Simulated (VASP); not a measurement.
# K3Ta4AlO12: single point with PBEsol

System: K3Ta4AlO12.

```
Al K Ta O
1.0
     7.97088    0.00000    0.00000
     0.00000    7.97088    0.00000
     0.00000    0.00000    7.97088
Al K Ta O
2 6 8 24
Direct
  0.16243 0.00070 0.00116
  0.66238 0.50068 0.50115
  0.00134 0.00015 0.50128
  0.00147 0.50086 0.00070
  0.03180 0.50068 0.50112
  0.53182 0.00071 0.00116
  0.50153 0.00088 0.50063
  0.50140 0.50013 0.00130
  0.25439 0.25901 0.25952
  0.25386 0.25468 0.74737
  0.25379 0.74689 0.25511
  0.25477 0.74265 0.74302
  0.75473 0.24263 0.24307
  0.75380 0.24690 0.75512
  0.75384 0.75467 0.24740
  0.75441 0.75902 0.75953
  0.20739 0.22544 0.00054
  0.25249 0.24818 0.50087
  0.20725 0.77578 0.00089
  0.25174 0.75411 0.50109
  0.75172 0.25408 0.00111
  0.70730 0.27587 0.50093
  0.75249 0.74822 0.00092
  0.70737 0.72541 0.50053
  0.98940 0.26650 0.26679
  0.98785 0.26806 0.73293
  0.98785 0.73235 0.26839
  0.98841 0.73227 0.73301
  0.48840 0.23236 0.23299
  0.48789 0.23222 0.76828
  0.48790 0.76806 0.23296
  0.48937 0.76654 0.76681
  0.20707 0.00001 0.22586
  0.20695 0.00053 0.77619
  0.25264 0.50036 0.24869
  0.25185 0.50069 0.75446
  0.75186 0.00065 0.25447
  0.75264 0.00038 0.74872
  0.70698 0.50052 0.27627
  0.70705 0.50000 0.72589
```

```json
{
  "Program": "VASP 6.6.1",
  "Task": "single point",
  "Functional": "PBEsol",
  "Potentials or basis": "VASP PAW PBE potentials, release 64 (Al, K_sv, Ta_pv, O)",
  "Cutoff": "520 eV",
  "k mesh": "1 × 1 × 1, shifted",
  "Occupations": "fermi-dirac, width 0.05 eV",
  "Spin": "no spin polarisation"
}
```

```json
{"Pressure": "4.3 GPa", "Largest force": "0.545 eV/Å", "Band gap on the k mesh": "0.26 eV"}
```

Forces on the atoms (eV/Å):
```
Al   0.026 -0.007 -0.016
Al   0.026  0.000 -0.007
K   -0.006  0.008 -0.001
K   -0.007 -0.003  0.004
K   -0.027 -0.009 -0.006
K   -0.027 -0.011 -0.006
K   -0.008 -0.004  0.006
K   -0.009  0.010 -0.001
Ta  -0.150 -0.370 -0.370
Ta  -0.164  0.265 -0.327
Ta  -0.141 -0.321  0.266
Ta  -0.239  0.254  0.259
Ta  -0.229  0.254  0.250
Ta  -0.146 -0.323  0.271
Ta  -0.167  0.268 -0.330
Ta  -0.147 -0.374 -0.366
O   -0.009 -0.034  0.197
O    0.017 -0.034  0.303
O   -0.003  0.032 -0.128
O    0.045  0.002 -0.253
O    0.045  0.004 -0.249
O   -0.004  0.019 -0.134
O    0.017 -0.037  0.291
O   -0.010 -0.031  0.207
O    0.052  0.046  0.048
O    0.199 -0.005  0.011
O    0.208  0.009 -0.003
O    0.153  0.043  0.039
O    0.160  0.038  0.041
O    0.195  0.014 -0.002
O    0.185 -0.005  0.011
O    0.062  0.047  0.047
O   -0.008  0.203 -0.026
O    0.000 -0.135  0.034
O    0.013  0.305 -0.034
O    0.048 -0.251  0.003
O    0.046 -0.242  0.006
O    0.014  0.300 -0.035
O    0.001 -0.135  0.024
O   -0.011  0.208 -0.027
```

Stress tensor (GPa, compression positive):
```
 2.13 -0.04 -0.04
-0.04  5.43 -0.35
-0.04 -0.35  5.47
```

Levels at points of the mesh, in eV from the valence-band top:
```csv
k point,band 142,band 143,band 144,band 145,band 146,band 147,band 148,band 149,band 150,band 151
"(0.25, 0.25, 0.25)",-3.76,-3.71,-3.69,-0.10,-0.04,0.28,0.36,0.39,0.47,0.67
```

Wall time 25 min on 1 thread of Intel Xeon 8259CL, on a shared host, peak memory 0.63 GiB.

Caveat: the PAW data sets were made with another functional, which shifts forces and pressure a little; spin-orbit coupling is left out, which moves the levels of the heavy elements.
